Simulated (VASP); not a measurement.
Input of a VASP 6.6.1 run:

File INCAR:

```
PREC = Accurate
ENCUT = 600
EDIFF = 1E-6
ISMEAR = 0
SIGMA = 0.1
LREAL = F
LASPH = T
NELM = 150
ALGO = Fast
ISIF = 3
LWAVE = F
LCHARG = F
ISPIN = 2
MAGMOM = 0.72 0.72 0.72
LORBIT = 11
LMAXMIX = 4
GGA = PS
IBRION = 2
NSW = 65
EDIFFG = -0.01
KPAR = 4
```

The input KPOINTS:

```
regular mesh
0
Gamma
  18 18 7
```

POSCAR

```
Ni
1.0
    2.4446813364      0.0000000000      0.0000000000
   -1.2223406682      2.1171561415      0.0000000000
    0.0000000000      0.0000000000      6.0314650437
Ni
3
Direct
    0.0000000000      0.0000000000      0.0000000000
    0.3333333333      0.6666666667      0.3333333333
    0.6666666667      0.3333333333      0.6666666667
```

Potentials or basis: VASP PAW PBE potentials, release 64 (Ni).

Launch:

```console
$ cat potpaw_PBE.64/Ni/POTCAR > POTCAR
$ mpirun -np 4 vasp_std > vasp.out
```

(1) What does it give for the space group after relaxing (to 0.1 Å)?

(2) What does it give for the net moment?

Answers

(1) Fm-3m (No. 225).

(2) 1.84 μB per cell.

Cost: the PBEsol cell relaxation behind this (3 atoms in its input) took 4.2 min (wall time) on 4 MPI ranks of virtual AMD Turin. The host was shared with other jobs, which can slow a run.
